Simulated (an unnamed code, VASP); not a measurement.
## One calculation of SnSe5, two programs

```
Sn Se
1.0
     6.59321    0.00000    0.00000
    -3.29661    5.70989    0.00000
     0.00000    0.00000    3.84231
Sn Se
1 5
Direct
  0.00000 0.00000 0.00000
  0.65582 0.00000 0.50000
  0.66667 0.33333 0.00000
  0.34418 0.34418 0.50000
  0.00000 0.65582 0.50000
  0.33333 0.66667 0.00000
```

Change from the starting cell: species swapped into the MgPt5 type (P-62m, No. 189).

Alike in both runs: functional PBE; k mesh 3 × 3 × 4; occupations gaussian, width 0.1 eV; no spin polarisation.

The unnamed code relaxed the structure, and its values are those at the end. VASP's run is a single point on that final structure, the one shown.

|  | VASP | unnamed code |
| --- | --- | --- |
| version | VASP 6.6.1 | unnamed code |
| potentials or method | VASP PAW PBE potentials, release 64 (Sn_d, Se) | scalar-relativistic, plane waves, PAW |
| plane-wave cutoff (eV) | 520 | 420 |
| valence electrons in the cell | 44 | 94 |

VASP gave:

- gap on the k mesh at the Fermi level (eV): none
- pressure (GPa): -0.1
- rms of the force components (eV/Å): 0.004

Question: Which values does the unnamed code return?

Answer: gap on the k mesh at the Fermi level (eV): none; pressure (GPa): -0.1; rms of the force components (eV/Å): 0.003.

A gap of «none» marks a metal or a gap that the smearing closes. With one functional, cell and mesh, what is left measures potentials, basis and numerics. VASP's potentials hold 44 valence electrons a cell and the unnamed code's 94, so a difference there can come from the potentials and not from the codes.

The k mesh is coarse, so the values compare programs but aren't converged.

Time and hardware:

|  | unnamed code | VASP |
| --- | --- | --- |
| wall time | 97 s | not given |
| run on | 1 thread | 1 core |
| processor | Arm Neoverse V1 | AMD EPYC 9R45 (Zen 5) |
| launch command | `dft run input.yaml --threads 1 --pin off --max-ram 2560MiB --backend cpu --events-out ev --progress --plain --runs-dir out` | `mpirun -np 1 vasp_std > vasp.out` |

Each run was timed once on a shared host, so it is rough. The unnamed code's time covers its whole relaxation, of 10 steps. The unnamed code was a development build.
